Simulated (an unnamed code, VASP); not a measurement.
# One calculation of KI, two programs

The input INCAR:

```
SYSTEM = KI
  PREC = Accurate
  ENCUT = 520
  EDIFF = 1E-6
  ISMEAR = -1
  SIGMA = 0.02
  LREAL = .FALSE.
  LASPH = .TRUE.
  NELM = 80
  ALGO = Normal
  ISIF = 2
  LWAVE = .FALSE.
  LCHARG = .FALSE.
  GGA = PE
  NBANDS = 24
```

KPOINTS

```
Automatic mesh
0
G
  6 6 4
  0 0 0
```

Contents of POSCAR:

```
KI
1.0
    6.0394507886      0.0000000000      0.0000000000
   -3.0197253943      5.2303178079      0.0000000000
    0.0000000000      0.0000000000      6.8884875011
K I
2 2
Direct
    0.3333333333      0.6666666667     -0.0625000000
    0.6666666667      0.3333333333      0.4375000000
    0.3333333333      0.6666666667      0.4375000000
    0.6666666667      0.3333333333      0.9375000000
```

Input for the unnamed code:

```yaml
crystal:
  lattice:
    - [6.0394507886, 0.0, 0.0]
    - [-3.0197253943, 5.2303178079, 0.0]
    - [0.0, 0.0, 6.8884875011]
  atoms:
    - { symbol: K, position: [0.3333333333, 0.6666666667, -0.0625] }
    - { symbol: K, position: [0.6666666667, 0.3333333333, 0.4375] }
    - { symbol: I, position: [0.3333333333, 0.6666666667, 0.4375] }
    - { symbol: I, position: [0.6666666667, 0.3333333333, 0.9375] }
kpoints:
  mp_grid: { grid: [6, 6, 4] }
  band_path:
    path:
      - [0.0, 0.0, 0.0]
      - [0.5, 0.0, 0.0]
      - [0.3333333333, 0.3333333333, 0.0]
      - [0.0, 0.0, 0.5]
      - [0.5, 0.0, 0.5]
      - [0.3333333333, 0.3333333333, 0.5]
    npoints: 1
hamiltonian:
  xc: pbe
scf:
  occupations: { method: fermi_dirac, width: 0.02 }
  n_extra_bands: 5
output:
  forces: true
  stress: true
  eigenvalues: true
```

Change from the starting cell: uniaxial_z strain -2.1%.

Alike in both runs: task single point; functional PBE; k mesh 6 × 6 × 4; occupations fermi-dirac, width 0.02 eV; no spin polarisation.

```csv
,VASP,unnamed code
version,VASP 6.6.1,unnamed code
potentials or method,"VASP PAW PBE potentials, release 64 (K_sv, I)","plane waves, PAW"
plane-wave cutoff (eV),520,420
valence electrons in the cell,32,52
```

|  | VASP | unnamed code | unnamed code less VASP |
| --- | --- | --- | --- |
| gap on the k mesh at the Fermi level (eV) | 3.82 | 3.82 | +0.003 |
| pressure (GPa) | 0.6 | 0.5 | -0.04 |
| traceless stress, the component that is largest in VASP (GPa) | 0.44 | 0.43 | -0.007 |

The functional is the same, so the differences come from potentials, cutoffs and numerics. VASP's potentials hold 32 valence electrons a cell and the unnamed code's 52, so a difference there can come from the potentials and not from the codes.

Neither program's run includes spin-orbit coupling.

Time and hardware:

|  | unnamed code | VASP |
| --- | --- | --- |
| wall time | 2.6 s | not given |
| run on | 4 threads | 1 core |
| processor | Arm Neoverse V2 | Intel Xeon Platinum 8488C (Sapphire Rapids) |
| launch command | `dft run input.yaml --threads 4 --pin off --max-ram 3686MiB --backend cpu --events-out ev --progress --plain --runs-dir out` | `mpirun -np 1 vasp_std > vasp.out` |

Each run was timed once on a shared host, so it is rough. A time includes anything else that the run computed. The unnamed code was a development build. These times show the scale of the cost.
